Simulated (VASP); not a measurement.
Write the native input for VASP 6.6.1 that does the following.

```
Task                   : single point
Functional             : revPBE
Potentials or basis    : VASP PAW PBE potentials, release 64 (Yb)
Cutoff                 : 690 eV
k mesh                 : 10 × 10 × 10
Occupations            : fermi-dirac, width 0.05 eV
Spin                   : non-collinear spin, typed start, spin-orbit coupling
Starting moments       : [[0.0, 0.0, 1.0]] μB
Dipole correction      : no
Second try             : not_converged
Further INCAR settings : ALGO = All; EDIFF = 1e-06; NBANDS = 35
```

The structure of Yb lies in POSCAR:

```
Yb
1.0
    0.0000000000      2.6653592270      2.6653592270
    2.6653592270      0.0000000000      2.6653592270
    2.6653592270      2.6653592270      0.0000000000
Yb
1
Direct
    0.0000000000      0.0000000000      0.0000000000
```

The input as run:

INCAR

```
SYSTEM = Yb
PREC     = Accurate       ! precision mode
ENCUT    = 690            ! plane-wave cutoff, eV
EDIFF    = 1E-6           ! SCF threshold, eV
ISMEAR   = -1             ! smearing method
SIGMA    = 0.05           ! smearing width, eV
LREAL    = .FALSE.        ! projectors in reciprocal space
LASPH    = .TRUE.         ! aspherical terms in the spheres
NELM     = 300            ! most SCF steps
ALGO     = All            ! electronic algorithm
ISIF     = 2              ! what is computed and relaxed
LWAVE    = .FALSE.        ! write WAVECAR
LCHARG   = .FALSE.        ! write CHGCAR
MAGMOM   = 0 0 1          ! initial moments
LORBIT   = 11             ! projections on sites
LSORBIT  = .TRUE.         ! spin-orbit coupling
GGA_COMPAT= .FALSE.      
LORBMOM  = .TRUE.       
LMAXMIX  = 6              ! l up to which the mixer works
GGA      = RE             ! functional
NBANDS   = 35             ! bands
ISEARCH  = 1            
KPAR     = 4
```

KPOINTS

```
Automatic mesh
0
G
  10 10 10
  0 0 0
```

Potentials or basis: VASP PAW PBE potentials, release 64 (Yb).

Launch:

```sh
$ cat potpaw_PBE.64/Yb/POTCAR > POTCAR
$ mpirun -np 4 vasp_ncl > vasp.out
```

Results of the run:

| Quantity | Value |
| --- | --- |
| Pressure | -0.5 GPa |
| Net moment | 0.00 μB per cell |
| Valence electrons inside the program's atomic spheres | Yb 22.21 |

Caveat: the PAW data sets were made with another functional, which shifts forces and pressure a little.

Wall time 9.5 min on 4 MPI ranks on Intel(R) Xeon(R) Platinum 8559C (Emerald Rapids) (shared host), peak memory 1.1 GiB a rank.
